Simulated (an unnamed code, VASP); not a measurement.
# One calculation of Si4O7, two programs

File INCAR:

```
SYSTEM = Si4O7
PREC = Accurate ; ENCUT = 520
EDIFF = 1E-6 ; ISMEAR = 0
SIGMA = 0.05 ; LREAL = .FALSE.
LASPH = .TRUE. ; NELM = 100
ALGO = Normal ; ISIF = 2
LWAVE = .FALSE. ; LCHARG = .FALSE.
GGA = PE ; NBANDS = 40
```

The input KPOINTS:

```
Automatic mesh
0
G
  4 4 4
  0 0 0
```

POSCAR

```
Si4O7
1.0
    5.0799801732      0.0000000000      0.0000000000
    0.0000000000      5.0799801732      0.0000000000
    0.0000000000      0.0000000000      7.0914769300
Si O
4 7
Direct
    0.2944292339      0.2944292339      0.0000000000
    0.2055707661      0.7944292339      0.2500000000
    0.7055707661      0.7055707661      0.5000000000
    0.7944292339      0.2055707661      0.7500000000
    0.4053663613      0.7409644515      0.4248320116
    0.7590355485      0.9053663613      0.6748320116
    0.5946336387      0.2590355485      0.9248320116
    0.7409644515      0.4053663613      0.5751679884
    0.9473161225      0.8009853098      0.3063759913
    0.2590355485      0.5946336387      0.0751679884
    0.0946336387      0.2409644515      0.8251679884
```

Input for the unnamed code:

```yaml
crystal:
  lattice:
    - [5.0799801732, 0.0, 0.0]
    - [0.0, 5.0799801732, 0.0]
    - [0.0, 0.0, 7.09147693]
  atoms:
    - { symbol: Si, position: [0.2944292339, 0.2944292339, 0.0] }
    - { symbol: Si, position: [0.2055707661, 0.7944292339, 0.25] }
    - { symbol: Si, position: [0.7055707661, 0.7055707661, 0.5] }
    - { symbol: Si, position: [0.7944292339, 0.2055707661, 0.75] }
    - { symbol: O, position: [0.4053663613, 0.7409644515, 0.4248320116] }
    - { symbol: O, position: [0.7590355485, 0.9053663613, 0.6748320116] }
    - { symbol: O, position: [0.5946336387, 0.2590355485, 0.9248320116] }
    - { symbol: O, position: [0.7409644515, 0.4053663613, 0.5751679884] }
    - { symbol: O, position: [0.9473161225, 0.8009853098, 0.3063759913] }
    - { symbol: O, position: [0.2590355485, 0.5946336387, 0.0751679884] }
    - { symbol: O, position: [0.0946336387, 0.2409644515, 0.8251679884] }
basis:
  ecutwfc: 420
kpoints:
  mp_grid: { grid: [4, 4, 4] }
hamiltonian:
  xc: pbe
  pseudopotentials: { kind: paw, paw: { folder: soft_1 } }
scf:
  occupations: { method: gaussian, width: 0.05 }
output:
  forces: true
  stress: true
  eigenvalues: true
  write_density: true
  write_potential: true
  elf: true
  volumetric_format: npy
```

Change from the starting cell: O vacancy; atom 9 moved 0.125 of the way to it and +0.000 Å across, host rigid.

Alike in both runs: task single point; functional PBE; k mesh 4 × 4 × 4; occupations gaussian, width 0.05 eV; no spin polarisation.

|  | VASP | unnamed code |
| --- | --- | --- |
| version | VASP 6.6.1 | unnamed code |
| potentials or method | VASP PAW PBE potentials, release 64 (Si, O) | scalar-relativistic, plane waves, PAW |
| plane-wave cutoff (eV) | 520 | 420 |
| valence electrons in the cell | 58 | 58 |

VASP gave:

| Item | Value |
| --- | --- |
| gap on the k mesh at the Fermi level (eV) | 2.40 |
| least direct gap on the mesh (eV) | 2.46 |
| pressure (GPa) | 4.0 |
| traceless stress, the component that is largest in VASP (GPa) | 12.62 |
| rms of the force components (eV/Å) | 4.435 |

Which values does the unnamed code return?

gap on the k mesh at the Fermi level (eV): 2.40; least direct gap on the mesh (eV): 2.46; pressure (GPa): 4.1; traceless stress, the component that is largest in VASP (GPa): 12.68; rms of the force components (eV/Å): 4.467.

Atom by atom the forces differ by 0.042 eV/Å (rms over components). With one functional, cell and mesh, what is left measures potentials, basis and numerics.

Time and hardware:

- unnamed code: 6.8 s of wall time on 4 threads of an Intel Xeon Platinum 8488C (Sapphire Rapids), started by `dft run input.yaml --threads 4 --pin off --max-ram 8192MiB --backend cpu --events-out ev --progress --plain --runs-dir out`.

Each run was timed once on a shared host, so it is rough. A time includes anything else that the run computed. The unnamed code was a development build.
